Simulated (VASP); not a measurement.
The system is ZnS.

```
Zn S
1.0
     0.00000    2.69368    2.69368
     2.69368    0.00000    2.69368
     2.69368    2.69368    0.00000
Zn S
1 1
Direct
  0.00000 0.00000 0.00000
  0.25000 0.25000 0.25000
```

| Item | Value |
| --- | --- |
| Program | VASP 6.6.1 |
| Task | relaxation of cell and atoms |
| Functional | PBE |
| Potentials or basis | VASP PAW PBE potentials, release 64 (Zn, S) |
| Cutoff | 500 eV |
| k mesh | 10 × 10 × 10 |
| Occupations | gaussian, width 0.02 eV |
| Spin | no spin polarisation |

At the start: pressure 2.5 GPa; volume 19.55 Å³/atom.

Q: How do energy, volume and symmetry change on relaxing?

A: Over 3 steps the energy falls by 4.9 meV/atom and the volume is 20.20 Å³/atom (+3.3 %); space group F-43m (No. 216, to 0.1 Å) before and after.

The path:
```tsv
step	energy change (eV)	largest force (eV/Å)	pressure (GPa)	volume (Å³)
1	0.0000	0.0000	2.48	39.09
2	-0.0088	0.0000	-0.70	40.82
3	-0.0098	0.0000	0.01	40.40
```

Final structure:
```xyz
2
Lattice="0.0000 2.7234 2.7234 2.7234 0.0000 2.7234 2.7234 2.7234 0.0000" Properties=species:S:1:pos:R:3 pbc="T T T"
Zn    0.0000    0.0000    0.0000
S     1.3617    1.3617    1.3617
```

The PBE cell relaxation behind this (2 atoms in its input) took 62 s of wall time on one MPI rank of Intel Xeon 8481C. Launch command: `mpirun -np 1 vasp_std > vasp.out`. The host was shared with other jobs.
